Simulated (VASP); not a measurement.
# CaO (Fm-3m) in VASP: a series of runs

The runs below take CaO through single point, with PBE.

All numbers are computed with VASP 6.6.1; they aren't measurements. Logs are shortened: lines on timing, memory, paths and dates and some standing lists are left out, and cuts for length are marked.

## Step 1: The cell of the first run

Symmetry: Fm-3m, No. 225, cubic system. Conventional cell: a = 4.536 Å, b = 4.536 Å, c = 4.536 Å, α = 90.00°, β = 90.00°, γ = 90.00°. Within 3.0 Å of Ca (site symmetry m-3m) lie 6 O at 2.27 Å. Within 3.0 Å of O (site symmetry m-3m) lie 6 Ca at 2.27 Å.

## Step 2: Single point, PBE

INCAR reads:

```
ALGO = Normal
EDIFF = 1E-6
ENCUT = 600
GGA = PE
GGA_COMPAT = F
ISIF = 2
ISMEAR = 0
LASPH = T
LCHARG = F
LREAL = F
LWAVE = F
NBANDS = 15
NELM = 120
PREC = Accurate
SIGMA = 0.02
```

KPOINTS reads:

```
k-points
0
Gamma
  14 14 14
```

POSCAR reads:

```
CaO
1.0
    0.0000000000      2.2680972564      2.2680972564
    2.2680972564      0.0000000000      2.2680972564
    2.2680972564      2.2680972564      0.0000000000
Ca O
1 1
Direct
    0.0000000000      0.0000000000      0.0000000000
    0.5000000000      0.5000000000      0.5000000000
```

Potentials or basis: VASP PAW PBE potentials, release 64 (Ca_sv, O).

Run with:

```console
cat potpaw_PBE.64/Ca_sv/POTCAR potpaw_PBE.64/O/POTCAR > POTCAR
mpirun -np 1 vasp_std > vasp.out
```

OUTCAR:

```text
EDIFF = 1E-6
   ENCUT = 600
   GGA = PE
   ISIF = 2
   ISMEAR = 0
   LASPH = T
   LREAL = F
   NELM = 120
   PREC = Accurate

 ion  position               nearest neighbor table
   1  0.000  0.000  0.000-   2 2.27   2 2.27   2 2.27   2 2.27   2 2.27   2 2.27
   2  0.500  0.500  0.500-   1 2.27   1 2.27   1 2.27   1 2.27   1 2.27   1 2.27

  LATTYP: Found a face centered cubic cell.
 ALAT       =     4.5361945128

  Lattice vectors:

 A1 = (   0.0000000000,   2.2680972564,   2.2680972564)
 A2 = (   2.2680972564,   0.0000000000,   2.2680972564)
 A3 = (   2.2680972564,   2.2680972564,   0.0000000000)

Analysis of symmetry for initial positions (statically):
=====================================================================
 Subroutine PRICEL returns:
 Original cell was already a primitive cell.

 Routine SETGRP: Setting up the symmetry group for a
 face centered cubic supercell.

 Subroutine GETGRP returns: Found 48 space group operations
 (whereof 48 operations were pure point group operations)
 out of a pool of 48 trial point group operations.

The static configuration has the point symmetry O_h .

Analysis of symmetry for dynamics (positions and initial velocities):
=====================================================================
 Subroutine PRICEL returns:
 Original cell was already a primitive cell.

 Routine SETGRP: Setting up the symmetry group for a
 face centered cubic supercell.

 Subroutine GETGRP returns: Found 48 space group operations
 (whereof 48 operations were pure point group operations)
 out of a pool of 48 trial point group operations.

The dynamic configuration has the point symmetry O_h .

 Subroutine INISYM returns: Found 48 space group operations
 (whereof 48 operations are pure point group operations),
 and found     1 'primitive' translations

----------------------------------------------------------------------------------------

                                     Primitive cell

  volume of cell :      23.3354

  direct lattice vectors                    reciprocal lattice vectors
     0.000000000  2.268097256  2.268097256    -0.220449100  0.220449100  0.220449100
     2.268097256  0.000000000  2.268097256     0.220449100 -0.220449100  0.220449100
     2.268097256  2.268097256  0.000000000     0.220449100  0.220449100 -0.220449100

  length of vectors
     3.207573901  3.207573901  3.207573901     0.381829043  0.381829043  0.381829043

  position of ions in fractional coordinates (direct lattice)
     0.000000000  0.000000000  0.000000000
     0.500000000  0.500000000  0.500000000

  ion indices of the primitive-cell ions
   primitive index   ion index
                 1           1
                 2           2

----------------------------------------------------------------------------------------

 KPOINTS: k-points

Automatic generation of k-mesh.
 Grid dimensions read from file:
 generate k-points for:   14   14   14

 Generating k-lattice:

  Cartesian coordinates                     Fractional coordinates (reciprocal lattice)
    -0.015746364  0.015746364  0.015746364     0.071428571  0.000000000  0.000000000
     0.015746364 -0.015746364  0.015746364     0.000000000  0.071428571  0.000000000
     0.015746364  0.015746364 -0.015746364     0.000000000  0.000000000  0.071428571

  Length of vectors
     0.027273503  0.027273503  0.027273503

  Shift w.r.t. Gamma in fractional coordinates (k-lattice)
     0.000000000  0.000000000  0.000000000

 Subroutine IBZKPT returns following result:
 ===========================================

 Found    104 irreducible k-points:

 Following reciprocal coordinates:
            Coordinates               Weight
  0.000000  0.000000  0.000000      1.000000
  0.071429  0.000000  0.000000      8.000000
  0.142857  0.000000  0.000000      8.000000
  0.214286  0.000000  0.000000      8.000000
  0.285714  0.000000  0.000000      8.000000
  0.357143  0.000000  0.000000      8.000000
[... 16 lines left out ...]
  0.214286  0.142857  0.000000     24.000000
  0.285714  0.142857  0.000000     24.000000
 [... further k-points ...]
   k-points           NKPTS =    104   k-points in BZ     NKDIM =    104   number of bands    NBANDS=     15
   number of dos      NEDOS =    301   number of ions     NIONS =      2
   total plane-waves  NPLWV =  21952
   dimension x,y,z NGX =    28 NGY =   28 NGZ =   28
   dimension x,y,z NGXF=    56 NGYF=   56 NGZF=   56
   ions per type =               1   1
   NGX,Y,Z   is equivalent  to a cutoff of  14.51, 14.51, 14.51 a.u.
   NGXF,Y,Z  is equivalent  to a cutoff of  29.02, 29.02, 29.02 a.u.
 SYSTEM =  unknown system
   PREC   = accura    normal or accurate (medium, high low for compatibility)
   ISTART =      0    job   : 0-new  1-cont  2-samecut
   ICHARG =      2    charge: 1-file 2-atom 10-const
   ISPIN  =      1    spin polarized calculation?
   LNONCOLLINEAR =      F non collinear calculations
   LSORBIT =      F    spin-orbit coupling
   LASPH  =      T    aspherical Exc in radial PAW
   ENCUT  =  600.0 eV  44.10 Ry    6.64 a.u.   6.41  6.41  6.41*2*pi/ulx,y,z
   NELM   =    120;   NELMIN=  2; NELMDL= -5     # of ELM steps
   EDIFF  = 0.1E-05   stopping-criterion for ELM
   LREAL  =      F    real-space projection
   EDIFFG = 0.1E-04   stopping-criterion for IOM
   NSW    =      0    number of steps for IOM
   IBRION =     -1    ionic relax: 0-MD 1-quasi-New 2-CG
   NFREE  =      0    steps in history (QN), initial steepest desc. (CG)
   ISIF   =      2    stress and relaxation
   ISYM   =      2    0-nonsym 1-usesym 2-fastsym
   POTIM  = 0.5000    time-step for ionic-motion
   TEBEG  =    0.0;   TEEND  =   0.0 temperature during run
   PSTRESS=    0.0 pullay stress
   NELECT =      16.0000    total number of electrons
   NUPDOWN=      -1.0000    fix difference up-down
   EMIN   =  10.00;   EMAX   =-10.00  energy-range for DOS
   EFERMI =   0.00;   METHOD = LEGACY
   ISMEAR =     0;   SIGMA  =   0.02  broadening in eV -4-tet -1-fermi 0-gaus
   EFERMI_NEDOS =   21; number of points for ismear=-14 and -15
   IALGO  =     38    algorithm
   IMIX   =      4    mixing-type and parameters
     AMIX     =   0.40;   BMIX     =  1.00
     AMIX_MAG =   1.60;   BMIX_MAG =  1.00
  volume/ion in A,a.u.               =      11.67        78.74
  Fermi-wavevector in a.u.,A,eV,Ry     =   1.443588  2.727985 28.353797  2.083945
  Thomas-Fermi vector in A             =   2.561978
   LORBIT       =      0    0 simple, 1 ext, 2 COOP (PROOUT), +10 PAW based schemes
   GGA     = PE    functional components
   LHFCALC =     F    Hartree Fock is set to
   AEXX    =    0.0000 exact exchange contribution
   IVDW    =     0    specifies the selected vdW correction
   LEPSILON=     F    determine dielectric tensor
   LRPA    =     F    only Hartree local field effects (RPA)
 non-spin polarized calculation
 Gauss-broadening in eV      SIGMA  =   0.02
  energy-cutoff  :      600.00
  volume of cell :       23.34
 maximum number of plane-waves:       795
 NGX is ok and might be reduce to    28

 number of electron      15.9999999 magnetization

 Free energy of the ion-electron system (eV)
  ---------------------------------------------------
  ext. energy  EPLUGINS =         0.00000000
  ---------------------------------------------------
  free energy    TOTEN  =       -12.39322636 eV

  energy without entropy =      -12.39322636  energy(sigma->0) =      -12.39322636

 E-fermi :   3.6180     XC(G=0): -11.3537

 val. band max:        3.4399793187   @ k =   0.0000   0.0000   0.0000
 cond. band min:       6.9423155417   @ k =   0.5000   0.5000   0.0000
 fundamental gap:      3.5023362229
 Fermi energy:         3.6180166762

 k-point     1 :       0.0000    0.0000    0.0000
  band No.  band energies     occupation
      1     -33.5639      2.00000
      2     -14.1439      2.00000
      3     -14.1439      2.00000
      4     -14.1439      2.00000
      5     -12.4340      2.00000
      6       3.4400      2.00000
      7       3.4400      2.00000
      8       3.4400      2.00000
      9       9.7146      0.00000
     10      10.0424      0.00000
     11      10.0424      0.00000
     12      10.0424      0.00000
     13      11.8751      0.00000
     14      11.8751      0.00000
     15      19.5968      0.00000

 k-point     2 :       0.0714    0.0000    0.0000
  band No.  band energies     occupation
      1     -33.5532      2.00000
      2     -14.3459      2.00000
      3     -14.1480      2.00000
      4     -14.1480      2.00000
      5     -12.2339      2.00000
      6       3.2282      2.00000
      7       3.3386      2.00000
      8       3.3386      2.00000
      9       9.9567      0.00000
     10      10.0364      0.00000
     11      10.1517      0.00000
     12      10.1517      0.00000
     13      12.0432      0.00000
     14      12.0432      0.00000
     15      19.8821      0.00000

 k-point     3 :       0.1429    0.0000    0.0000
  band No.  band energies     occupation
      1     -33.5231      2.00000
      2     -14.7745      2.00000
      3     -14.1593      2.00000
      4     -14.1593      2.00000
      5     -11.8099      2.00000
      6       2.6946      2.00000
      7       3.0720      2.00000
      8       3.0720      2.00000
      9      10.0009      0.00000
     10      10.4666      0.00000
     11      10.4666      0.00000
     12      10.6454      0.00000
     13      12.5062      0.00000
     14      12.5062      0.00000
     15      20.5748      0.00000
[... 343 lines left out ...]
 k-point    23 :       0.2143    0.1429    0.0000
  band No.  band energies     occupation
      1     -33.4773      2.00000
      2     -15.0504      2.00000
      3     -14.2548      2.00000
      4     -14.2419      2.00000
      5     -11.4976      2.00000
      6       1.8328      2.00000
      7       3.0870      2.00000
      8       3.1367      2.00000
      9       9.0196      0.00000
     10      11.0363      0.00000
     11      11.3914      0.00000
     12      11.4356      0.00000
     13      12.3870      0.00000
     14      13.9645      0.00000
     15      21.5655      0.00000

 k-point    24 :       0.2857    0.1429    0.0000
  band No.  band energies     occupation
      1     -33.4348      2.00000
      2     -15.3785      2.00000
      3     -14.2829      2.00000
      4     -14.2600      2.00000
      5     -11.2230      2.00000
      6       1.4884      2.00000
      7       2.7227      2.00000
      8       2.8814      2.00000
      9       9.0750      0.00000
     10      11.6848      0.00000
     11      11.9012      0.00000
     12      11.9828      0.00000
     13      12.9154      0.00000
     14      14.6004      0.00000
     15      21.7857      0.00000

 [... further k-points ...]

------------------------ aborting loop because EDIFF is reached ----------------------------------------

  FORCE on cell =-STRESS in cart. coord.  units (eV):
  Direction    XX          YY          ZZ          XY          YZ          ZX
  --------------------------------------------------------------------------------------
  -------------------------------------------------------------------------------------
  Total        4.5334632      4.5334632      4.5334632      0.0000000      0.0000000     -0.0000000
  in kB      311.2616830    311.2616830    311.2616830      0.0000000      0.0000000     -0.0000000
  external PRESSURE =     311.2616830 kB  Pullay stress =       0.0000000 kB

 VOLUME and BASIS-vectors are now :
 -----------------------------------------------------------------------------
  energy-cutoff  :      600.00
  volume of cell :       23.34
      direct lattice vectors                 reciprocal lattice vectors
     0.000000000  2.268097256  2.268097256    -0.220449100  0.220449100  0.220449100
     2.268097256  0.000000000  2.268097256     0.220449100 -0.220449100  0.220449100
     2.268097256  2.268097256  0.000000000     0.220449100  0.220449100 -0.220449100

 POSITION                                       TOTAL-FORCE (eV/Angst)
 -----------------------------------------------------------------------------------
      0.00000      0.00000      0.00000        -0.000000     -0.000000      0.000000
      2.26810      2.26810      2.26810         0.000000      0.000000     -0.000000
 -----------------------------------------------------------------------------------
    total drift:                                0.000000      0.000000      0.000000

  FREE ENERGIE OF THE ION-ELECTRON SYSTEM (eV)
  ---------------------------------------------------
  free  energy   TOTEN  =       -12.3932263626 eV

  energy  without entropy=      -12.3932263626  energy(sigma->0) =      -12.39322636
```

Wall time 34 s (1 thread of Intel Xeon (Emerald Rapids), shared host); peak memory 0.19 GiB.

Results:

```
Free energy            : -12.3932 eV
Pressure               : 31.1 GPa
Band gap on the k mesh : 3.50 eV (least direct gap 3.81 eV)
```

Levels at points of the mesh, in eV from the valence-band top:
```
           k point  band 6  band 7  band 8  band 9  band 10  band 11
(0.00, 0.00, 0.00)    0.00    0.00    0.00    6.27     6.60     6.60
(0.50, 0.00, 0.00)   -3.08   -1.60   -1.60    7.88     9.31     9.31
(0.50, 0.50, 0.00)   -1.14   -0.31   -0.31    3.50     9.42     9.89
```

Caveat: the cell stands under pressure. A k mesh can miss the band edges.

## Step 3: Single point, PBE

This run uses another cell than the first one, of 9.46 Å³/atom.

INCAR reads:

```
SYSTEM = CaO
PREC     = Accurate       ! precision mode
ENCUT    = 600            ! plane-wave cutoff, eV
EDIFF    = 1E-6           ! SCF threshold, eV
ISMEAR   = 0              ! smearing method
SIGMA    = 0.02           ! smearing width, eV
LREAL    = .False.        ! projectors in reciprocal space
LASPH    = .True.         ! aspherical terms in the spheres
NELM     = 120            ! most SCF steps
ALGO     = Normal         ! electronic algorithm
ISIF     = 2              ! what is computed and relaxed
LWAVE    = .False.        ! write WAVECAR
LCHARG   = .False.        ! write CHGCAR
GGA      = PE             ! functional
NBANDS   = 15             ! bands
GGA_COMPAT= .False.
```

KPOINTS reads:

```
regular mesh
0
Gamma
  14 14 14
  0 0 0
```

POSCAR reads:

```
CaO
1.0
    0.0000000000      2.1149282526      2.1149282526
    2.1149282526      0.0000000000      2.1149282526
    2.1149282526      2.1149282526      0.0000000000
Ca O
1 1
Direct
    0.0000000000      0.0000000000      0.0000000000
    0.5000000000      0.5000000000      0.5000000000
```

Potentials or basis: VASP PAW PBE potentials, release 64 (Ca_sv, O).

Run with:

```console
cat potpaw_PBE.64/Ca_sv/POTCAR potpaw_PBE.64/O/POTCAR > POTCAR
mpirun -np 1 vasp_std > vasp.out
```

Run time: 43 s. Hardware: 1 thread of Intel Xeon 8481C, shared host; peak memory 0.17 GiB.

Results (log left out):

* Free energy: -10.6915 eV
* Pressure: 102.6 GPa
* Band gap on the k mesh: 3.07 eV (least direct gap 3.17 eV)

Levels at points of the mesh, in eV from the valence-band top:
```csv
k point,band 4,band 5,band 6,band 7,band 8,band 9,band 10,band 11,band 12,band 13
"(0.00, 0.00, 0.00)",-16.68,-16.22,0.00,0.00,0.00,6.89,6.89,6.89,8.59,9.20
"(0.50, 0.00, 0.00)",-16.79,-12.68,-3.67,-2.28,-2.28,8.89,10.46,10.46,11.80,13.98
"(0.50, 0.50, 0.00)",-17.44,-16.35,-0.61,-0.09,-0.09,3.07,11.07,11.32,12.24,12.24
```

Caveat: the cell stands under pressure. A k mesh can miss the band edges.

## Step 4: Single point, PBE

This run uses another cell than the first one, of 14.10 Å³/atom.

INCAR reads:

```
SYSTEM = CaO
  PREC = Accurate
  ENCUT = 600
  EDIFF = 1E-6
  ISMEAR = 0
  SIGMA = 0.02
  LREAL = .FALSE.
  LASPH = .TRUE.
  NELM = 120
  ALGO = Normal
  ISIF = 2
  LWAVE = .FALSE.
  LCHARG = .TRUE.
  GGA = PE
  LELF = .TRUE.
  LVHAR = .TRUE.
  NBANDS = 15
  GGA_COMPAT = .FALSE.
```

KPOINTS reads:

```
regular mesh
0
G
  14 14 14
  0 0 0
```

POSCAR reads:

```
CaO
1.0
    0.0000000000      2.4156465460      2.4156465460
    2.4156465460      0.0000000000      2.4156465460
    2.4156465460      2.4156465460      0.0000000000
Ca O
1 1
Direct
    0.0000000000      0.0000000000      0.0000000000
    0.5000000000      0.5000000000      0.5000000000
```

Run with:

```console
cat potpaw_PBE.64/Ca_sv/POTCAR potpaw_PBE.64/O/POTCAR > POTCAR
mpirun -np 1 vasp_std > vasp.out
```

Wall time 41 s (1 thread of Intel Xeon (Emerald Rapids), shared host); peak memory 0.2 GiB.

It converged, with:

```yaml
Free_energy: -12.8076 eV
Pressure: 0.4 GPa
Band_gap_on_the_k_mesh: 3.64 eV (least direct gap 4.02 eV)
```

Levels at points of the mesh, in eV from the valence-band top:
```csv
k point,band 4,band 5,band 6,band 7,band 8,band 9,band 10,band 11,band 12,band 13
"(0.00, 0.00, 0.00)",-18.48,-15.50,0.00,0.00,0.00,4.59,6.19,6.19,6.19,7.66
"(0.50, 0.00, 0.00)",-18.53,-14.37,-2.60,-1.17,-1.17,6.98,8.27,8.27,8.39,10.29
"(0.50, 0.50, 0.00)",-18.69,-15.26,-1.31,-0.38,-0.38,3.64,7.93,8.80,9.43,9.43
```

## Step 5: Summary

```tsv
cell	gap on the mesh (eV)	pressure (GPa)
a = 3.208 Å, angles 60.0°, 2 atoms	3.50	31.1
a = 2.991 Å, angles 60.0°, 2 atoms	3.07	102.6
a = 3.416 Å, angles 60.0°, 2 atoms	3.64	0.4
```

Alike in all rows: task single point; level PBE; potentials or basis VASP PAW PBE potentials, release 64 (Ca_sv, O); no spin polarisation; k mesh 14 × 14 × 14; cutoff (eV) 600; smearing gaussian 0.02 eV.

Caveats: the cell stands under pressure (at least some runs).

Absolute energies hang on the potentials; compare differences alone.
